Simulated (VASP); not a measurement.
# Cs4LiCa3F12 (a cell with a defect) in VASP: a series of runs, part 2 of 2

VASP 6.6.1. The steps go on from the part before.

**3. Relaxation of the atoms, PBEsol, collinear spin**

INCAR reads:

```
PREC = Accurate
ENCUT = 650
EDIFF = 1E-7
ISMEAR = -1
SIGMA = 0.05
LREAL = Auto
LASPH = T
NELM = 200
ALGO = Normal
ISIF = 2
LWAVE = F
LCHARG = F
ISPIN = 2
MAGMOM = 0 0 0 0 0 0 0 0 0.167 0.167 0 0 0 0 0 0 0.167 0.167 0 0 0 0 0 0 0.167 0.167 0 0 0.167 0.167 0 0 0.167 0.167 0.167 0.167 0 0 0 0
LORBIT = 11
GGA = PS
IBRION = 2
NSW = 100
EDIFFG = -0.03
ISYM = -1
GGA_COMPAT = F
NELMIN = 4
KPAR = 1
```

KPOINTS reads:

```
explicit points
1
Reciprocal
  0.25000000   0.25000000   0.25000000 1
```

POSCAR reads:

```
Cs4LiCa3F12
1.0
    8.9888280000      0.0000000000      0.0000000000
    0.0000000000      8.9888280000      0.0000000000
    0.0000000000      0.0000000000      8.9888280000
Cs Li Ca F
8 2 6 24
Direct
    0.9977080000      0.0014750000      0.9997680000
    0.0012500000      0.9999520000      0.5043310000
    0.0038040000      0.5007330000      0.9978910000
    0.9998770000      0.5006630000      0.5003820000
    0.4992670000      0.0027410000      0.9973310000
    0.5014510000      0.9973530000      0.5017020000
    0.4969640000      0.4991080000      0.0002470000
    0.4992340000      0.4991040000      0.5013900000
    0.2496430000      0.2491780000      0.2444030000
    0.2542810000      0.2504050000      0.7510460000
    0.2488350000      0.7463960000      0.2499250000
    0.2492070000      0.7524490000      0.7484520000
    0.7520390000      0.2511900000      0.2513230000
    0.7473530000      0.2510020000      0.7497140000
    0.7526940000      0.7515470000      0.2504360000
    0.7468850000      0.7489650000      0.7494330000
    0.2491550000      0.2535380000      0.9985120000
    0.2497010000      0.2505380000      0.4992320000
    0.2518490000      0.7523990000      0.9997170000
    0.2518070000      0.7474940000      0.4999060000
    0.7463710000      0.2509710000      0.0031790000
    0.7490260000      0.2536520000      0.4998570000
    0.7516180000      0.7489890000      0.9989110000
    0.7479990000      0.7505970000      0.5001670000
    0.9983510000      0.2573020000      0.2495880000
    0.9975250000      0.2492130000      0.7516600000
    0.9982650000      0.7495900000      0.2507770000
    0.0048710000      0.7502910000      0.7450620000
    0.5014840000      0.2509040000      0.2504800000
    0.5033450000      0.2509420000      0.7487060000
    0.4983700000      0.7524470000      0.2520060000
    0.4987580000      0.7517860000      0.7453240000
    0.2522510000      0.9987770000      0.2479240000
    0.2506090000      0.0008550000      0.7532270000
    0.2503250000      0.4968040000      0.2519850000
    0.2515180000      0.5006670000      0.7517200000
    0.7520180000      0.9998310000      0.2504440000
    0.7440710000      0.0020170000      0.7513440000
    0.7477270000      0.5007200000      0.2534860000
    0.7488460000      0.5031930000      0.7502250000
```

Potentials or basis: VASP PAW PBE potentials, release 64 (Cs_sv, Li_sv, Ca_sv, F).

On the command line:

```console
$ cat potpaw_PBE.64/Cs_sv/POTCAR potpaw_PBE.64/Li_sv/POTCAR potpaw_PBE.64/Ca_sv/POTCAR potpaw_PBE.64/F/POTCAR > POTCAR
$ mpirun -np 8 vasp_std > vasp.out
```

It took 54 min on 8 MPI ranks of Intel Xeon Platinum 8488C (Sapphire Rapids), shared host; peak memory 0.39 GiB.

It converged, with:

- Free energy: -197.2110 eV
- Energy gained by relaxing: 6.9 meV/atom
- Ionic steps: 10
- Pressure after relaxing: -1.5 GPa
- Largest force after relaxing: 0.014 eV/Å
- Band gap on the k mesh: 7.67 eV
- Net moment: 1.87 μB per cell
- Site moments: Cs +0.01; Li -0.00; Ca -0.00; F +0.23, +0.25, +0.01, +0.02, +0.11, +0.12, +0.10 (each value once) μB
- Valence electrons inside the program's atomic spheres: Cs 6.57; Li 2.03; Ca 8.16; F 5.99, 5.98, 6.08, 6.07, 6.03, 6.04 (each value once)

Forces in eV/Å, atoms in the order of the input:
```
Cs  -0.006 -0.005 -0.007
Cs  -0.007 -0.005 -0.004
Cs  -0.002  0.004  0.002
Cs  -0.002  0.000  0.002
Cs   0.008 -0.006 -0.001
Cs  -0.002  0.001  0.004
Cs   0.005  0.009 -0.001
Cs   0.009  0.010  0.002
Li   0.001 -0.001 -0.006
Li   0.001 -0.001 -0.005
Ca  -0.006  0.005 -0.002
Ca   0.006 -0.003 -0.002
Ca  -0.005 -0.002 -0.002
Ca   0.007  0.002 -0.003
Ca   0.004  0.001  0.001
Ca   0.000  0.000 -0.001
F    0.000 -0.003  0.006
F    0.003  0.010  0.005
F    0.002  0.004  0.005
F    0.002  0.000 -0.001
F    0.003 -0.005 -0.004
F   -0.007  0.000 -0.002
F   -0.002 -0.001  0.000
F   -0.001 -0.003  0.002
F   -0.003 -0.005  0.006
F   -0.004  0.004 -0.003
F   -0.003  0.003  0.000
F   -0.005 -0.006  0.008
F    0.008  0.006  0.004
F    0.008 -0.001  0.005
F   -0.005  0.001  0.001
F   -0.001 -0.003  0.006
F    0.004 -0.006  0.004
F    0.001  0.005 -0.001
F   -0.003 -0.003  0.005
F   -0.002 -0.001 -0.004
F   -0.010 -0.008 -0.004
F    0.002 -0.003 -0.003
F    0.006 -0.001 -0.004
F   -0.001  0.005 -0.006
```

Stress tensor (GPa, compression positive):
```
-1.61  0.03  0.03
 0.03 -1.60  0.03
 0.03  0.03 -1.22
```

The path:
```tsv
step	energy change (eV)	largest force (eV/Å)	pressure (GPa)
1	0.0000	0.5002	-1.04
2	-0.0877	0.3418	-1.18
3	-0.1634	0.3391	-1.37
4	-0.2105	0.2069	-1.45
5	-0.2494	0.1478	-1.55
6	-0.2664	0.0861	-1.55
7	-0.2707	0.0831	-1.54
8	-0.2753	0.0443	-1.51
9	-0.2759	0.0341	-1.50
10	-0.2767	0.0135	-1.48
```

Final structure:
```yaml
crystal:
  lattice:
    - [8.98883, 0.00000, 0.00000]
    - [0.00000, 8.98883, 0.00000]
    - [0.00000, 0.00000, 8.98883]
  atoms:
    - { symbol: Cs, position: [0.01097, 0.01201, 0.99975] }
    - { symbol: Cs, position: [0.01168, 0.01241, 0.50004] }
    - { symbol: Cs, position: [0.01125, 0.48898, 0.99931] }
    - { symbol: Cs, position: [0.01179, 0.48865, 0.50046] }
    - { symbol: Cs, position: [0.48809, 0.01204, 0.00041] }
    - { symbol: Cs, position: [0.48845, 0.01175, 0.49928] }
    - { symbol: Cs, position: [0.48912, 0.48986, 0.00074] }
    - { symbol: Cs, position: [0.48821, 0.48901, 0.50022] }
    - { symbol: Li, position: [0.24956, 0.25195, 0.24626] }
    - { symbol: Li, position: [0.25395, 0.25010, 0.75225] }
    - { symbol: Ca, position: [0.25005, 0.75013, 0.24982] }
    - { symbol: Ca, position: [0.24993, 0.75086, 0.74994] }
    - { symbol: Ca, position: [0.75016, 0.25091, 0.25028] }
    - { symbol: Ca, position: [0.74825, 0.25058, 0.75032] }
    - { symbol: Ca, position: [0.75023, 0.75079, 0.25011] }
    - { symbol: Ca, position: [0.74987, 0.75080, 0.74996] }
    - { symbol: F, position: [0.25022, 0.25082, 0.00017] }
    - { symbol: F, position: [0.24996, 0.24994, 0.50144] }
    - { symbol: F, position: [0.24983, 0.75013, 0.99982] }
    - { symbol: F, position: [0.25007, 0.75027, 0.49985] }
    - { symbol: F, position: [0.74894, 0.25102, 0.00036] }
    - { symbol: F, position: [0.74995, 0.25047, 0.50029] }
    - { symbol: F, position: [0.75035, 0.75048, 0.00004] }
    - { symbol: F, position: [0.74993, 0.75121, 0.50001] }
    - { symbol: F, position: [0.00688, 0.25188, 0.24891] }
    - { symbol: F, position: [0.00462, 0.25033, 0.75073] }
    - { symbol: F, position: [0.00146, 0.74950, 0.25010] }
    - { symbol: F, position: [0.00125, 0.75123, 0.74898] }
    - { symbol: F, position: [0.49312, 0.24978, 0.24983] }
    - { symbol: F, position: [0.49143, 0.25068, 0.75040] }
    - { symbol: F, position: [0.49889, 0.75112, 0.24970] }
    - { symbol: F, position: [0.49864, 0.75089, 0.74942] }
    - { symbol: F, position: [0.24945, 0.00691, 0.24885] }
    - { symbol: F, position: [0.25060, 0.00733, 0.75042] }
    - { symbol: F, position: [0.25042, 0.49350, 0.24955] }
    - { symbol: F, position: [0.25004, 0.49434, 0.75089] }
    - { symbol: F, position: [0.75125, 0.00224, 0.25040] }
    - { symbol: F, position: [0.74847, 0.00202, 0.75078] }
    - { symbol: F, position: [0.74927, 0.49951, 0.25079] }
    - { symbol: F, position: [0.74975, 0.49935, 0.75034] }
```

Levels at points of the mesh, in eV from the valence-band top:
Spin up:
```tsv
k point	band 150	band 151	band 152	band 153	band 154	band 155	band 156	band 157	band 158	band 159
(0.25, 0.25, 0.25)	-0.24	-0.22	-0.22	-0.20	-0.19	7.67	8.53	8.58	8.60	8.62
```
Spin down:
| k point | band 150 | band 151 | band 152 | band 153 | band 154 | band 155 | band 156 | band 157 | band 158 | band 159 |
| --- | --- | --- | --- | --- | --- | --- | --- | --- | --- | --- |
| (0.25, 0.25, 0.25) | -0.05 | -0.03 | -0.03 | -0.02 | 0.00 | 7.68 | 8.53 | 8.58 | 8.61 | 8.63 |

Caveat: a moment this small can come from the mesh or the smearing; the PAW data sets were made with another functional, which shifts forces and pressure a little; spin-orbit coupling is left out, which moves the levels of the heavy elements.
